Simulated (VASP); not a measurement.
Set up this calculation in VASP 6.6.1, as the native input.

- Task: single point
- Functional: PBE
- Potentials or basis: VASP PAW PBE potentials, release 64 (Tm_3, I), 4f in core
- Cutoff: 500 eV
- k mesh: 3 × 3 × 2
- Occupations: gaussian, width 0.2 eV
- Spin: no spin polarisation
- Dipole correction: no
- Further INCAR settings: ALGO = Normal; EDIFF = 1e-06; NBANDS = 48

The structure of TmI4 lies in POSCAR:

```
TmI4
1.0
    3.7334048168     -7.9469728915      0.0000000000
    3.7334048168      7.9469728915      0.0000000000
    0.0000000000      0.0000000000      6.9082410036
Tm I
2 8
Direct
    0.5000000000      0.5000000000      0.0000000000
    0.0000000000      0.0000000000      0.5000000000
    0.9049803443      0.6808135371      0.1562838987
    0.0950196557      0.3191864629      0.1562838987
    0.1808135371      0.4049803443      0.6562838987
    0.8191864629      0.5950196557      0.6562838987
    0.4049803443      0.1808135371      0.3437161013
    0.5950196557      0.8191864629      0.3437161013
    0.3191864629      0.0950196557      0.8437161013
    0.6808135371      0.9049803443      0.8437161013
```

The cell was generated, and may not be a known phase.

These files were run (other wordings do the same):

INCAR

```
SYSTEM = TmI4
PREC = Accurate
ENCUT = 500
EDIFF = 1E-6
ISMEAR = 0
SIGMA = 0.2
LREAL = .False.
LASPH = .True.
NELM = 200
ALGO = Normal
ISIF = 2
LWAVE = .False.
LCHARG = .False.
GGA = PE
NBANDS = 48
GGA_COMPAT = .False.
LMAXMIX = 6
```

KPOINTS

```
Automatic mesh
0
Gamma
  3 3 2
  0 0 0
```

Potentials or basis: VASP PAW PBE potentials, release 64 (Tm_3, I), 4f in core.

Command:

```sh
$ cat potpaw_PBE.64/Tm_3/POTCAR potpaw_PBE.64/I/POTCAR > POTCAR
$ mpirun -np 1 vasp_std > vasp.out
```

Results of the run:

The pressure is 0.3 GPa. The largest force is 0.027 eV/Å and the band gap on the k mesh is zero (bands 37 and 38 overlap by 1.25 eV).

Caveat: the k points lie up to 0.45 Å⁻¹ apart, too coarse for converged energies and pressures of a metal; spin-orbit coupling is left out, which moves the levels of the heavy elements; the 4f electrons are frozen in the core, so they carry no moment and show no levels; the run has no spin polarisation.

It took 2.3 min on 1 thread of AMD EPYC 9R45 96-Core Processor (Zen 5), with other jobs on the host, peak memory 0.5 GiB.
